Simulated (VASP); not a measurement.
Write the native input for VASP 6.6.1 that does the following.

```yaml
Task: single point
Functional: PBE
Potentials_or_basis: VASP PAW PBE potentials, release 64 (Zr_sv, S)
Cutoff: 400 eV
k_mesh: 4 × 4 × 1
Occupations: methfessel-paxton, width 0.1 eV
Spin: no spin polarisation
Dipole_correction: yes
Further_INCAR_settings: ALGO = Normal; EDIFF = 1e-06; NBANDS = 124; NELMDL = -8
```

The structure of Zr5S2 (an interface model) lies in POSCAR:

```
Zr5S2
1.0
    0.0000000290      6.3838431441      0.0000000000
   -5.5285703511     -3.1919215469      0.0000000000
    0.0000000000      0.0000000000     25.2752336195
Zr S
15 6
Direct
    0.1666666667      0.3333333333      0.2769509515
    0.1666666667      0.8333333333      0.2769509515
    0.6666666667      0.3333333333      0.2769509515
    0.6666666667      0.8333333333      0.2769509515
    0.3268467718      0.6591247276      0.3736276168
    0.3333333333      0.1666666667      0.3762216670
    0.8408752724      0.6677220442      0.3736276168
    0.8322779558      0.1731532282      0.3736276168
    0.1552510672      0.3217762634      0.4820591041
    0.1782237366      0.8334748038      0.4820591041
    0.6665251962      0.3447489328      0.4820591041
    0.6666666667      0.8333333333      0.4728500588
    0.0077994408      0.1773221116      0.6246313014
    0.6695226709      0.4922005592      0.6246313014
    0.3226778884      0.8304773291      0.6246313014
    0.3333333333      0.1666666667      0.5593497741
    0.0000000000      0.5000000000      0.5587279578
    0.6666666667      0.8333333333      0.5698927974
   -0.0032143701      0.8351491011      0.6816539895
    0.6648508989      0.1616365288      0.6816539895
    0.3383634712      0.5032143701      0.6816539895
```

The input as run:

INCAR

```
SYSTEM = Zr5S2
PREC     = Accurate       ! precision mode
ENCUT    = 400            ! plane-wave cutoff, eV
EDIFF    = 1E-6           ! SCF threshold, eV
ISMEAR   = 1              ! smearing method
SIGMA    = 0.1            ! smearing width, eV
LREAL    = .FALSE.        ! projectors in reciprocal space
LASPH    = .TRUE.         ! aspherical terms in the spheres
NELM     = 120            ! most SCF steps
ALGO     = Normal         ! electronic algorithm
ISIF     = 2              ! what is computed and relaxed
LWAVE    = .FALSE.        ! write WAVECAR
LCHARG   = .TRUE.         ! write CHGCAR
LDIPOL   = .TRUE.       
IDIPOL   = 3            
DIPOL    = 0.5 0.5 0.482
GGA      = PE             ! functional
LELF     = .TRUE.         ! ELF
LVHAR    = .TRUE.       
LVACPOTAV= .TRUE.       
NBANDS   = 124            ! bands
GGA_COMPAT= .FALSE.      
NELMDL   = -8
```

KPOINTS

```
Automatic mesh
0
G
  4 4 1
  0 0 0
```

Potentials or basis: VASP PAW PBE potentials, release 64 (Zr_sv, S).

Command:

```bash
$ cat potpaw_PBE.64/Zr_sv/POTCAR potpaw_PBE.64/S/POTCAR > POTCAR
$ mpirun -np 1 vasp_std > vasp.out
```

Results of the run:

* Largest force: 0.192 eV/Å
* Band gap on the k mesh: zero (bands 108 and 109 overlap by 0.59 eV)

It took 48 min on 1 thread of Intel Xeon 8259CL, on a shared host, peak memory 0.76 GiB.
